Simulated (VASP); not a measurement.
## CoPtO2: relaxation of cell and atoms with PBE

Crystal: CoPtO2.

```
Co Pt O
1.0
     1.41227    0.81537    5.93939
    -1.41227    0.81537    5.93939
     0.00000   -1.63075    5.93939
Co Pt O
1 1 2
Direct
  0.50000 0.50000 0.50000
  0.00000 0.00000 0.00000
  0.88776 0.88776 0.88776
  0.11224 0.11224 0.11224
```

* Program: VASP 6.6.1
* Task: relaxation of cell and atoms
* Functional: PBE
* Potentials or basis: VASP PAW PBE potentials, release 64 (Co, Pt, O)
* Cutoff: 600 eV
* k mesh: 18 × 18 × 18
* Occupations: gaussian, width 0.1 eV
* Spin: no spin polarisation
* Dipole correction: no
* Further INCAR settings: ALGO = Normal; EDIFF = 1e-06; IBRION = 2; EDIFFG = -0.005; NSW = 100; ISIF = 3

The relaxed volume is 10.51 Å³/atom and the relaxed cell is a = 6.189 Å, b = 6.189 Å, c = 6.189 Å, α = 26.65°, β = 26.65°, γ = 26.65°. The space group after relaxing (to 0.05 Å) is R-3m (No. 166) and the energy gained by relaxing is 4.5 meV/atom. The ionic steps are 6 and the pressure after relaxing is 0.0 GPa.

Forces on the atoms (eV/Å):
```
Co   0.000  0.000  0.000
Pt   0.000  0.000  0.000
O    0.000  0.000 -0.002
O    0.000  0.000  0.002
```

Step by step:
```csv
step,energy change (eV),largest force (eV/Å),pressure (GPa),volume (Å³)
1,0.0000,0.0936,5.93,41.04
2,0.0130,0.1205,-6.96,43.33
3,-0.0174,0.0046,-0.02,42.00
4,-0.0181,0.0621,0.04,42.03
5,-0.0181,0.0540,0.04,42.03
6,-0.0182,0.0022,0.02,42.04
```

Final structure:
```yaml
crystal:
  lattice:
    - [1.42637, 0.82351, 5.96567]
    - [-1.42637, 0.82351, 5.96567]
    - [0.00000, -1.64702, 5.96567]
  atoms:
    - { symbol: Co, position: [0.50000, 0.50000, 0.50000] }
    - { symbol: Pt, position: [0.00000, 0.00000, 0.00000] }
    - { symbol: O, position: [0.88773, 0.88773, 0.88773] }
    - { symbol: O, position: [0.11227, 0.11227, 0.11227] }
```

Levels at points of the mesh, in eV from the Fermi level:
```tsv
k point	band 13	band 14	band 15	band 16	band 17	band 18	band 19
(0.00, 0.00, 0.00)	-1.86	-1.54	-1.54	-1.45	1.82	1.82	2.73
(0.50, 0.00, 0.00)	-1.21	-0.98	0.05	0.98	1.29	1.30	2.58
(0.50, 0.50, 0.00)	-1.21	-1.01	0.05	0.14	1.71	2.16	2.59
(0.50, 0.50, 0.50)	-1.79	-0.85	-0.69	-0.69	1.40	1.40	3.98
```

Wall time 61 min on 1 thread of Intel(R) Xeon(R) 6975P-C (Granite Rapids) (shared host), peak memory 0.91 GiB.

Caveat: spin-orbit coupling is left out, which moves the levels of the heavy elements; an odd number of electrons without spin polarisation forces a metal; a magnetic or distorted state may lie lower; the run has no spin polarisation; semilocal functionals often make such compounds metallic where correlation or magnetic order opens a gap, which also shifts bond lengths. Spin polarisation is off, so any magnetic state and its effect on volume and gap are missing.
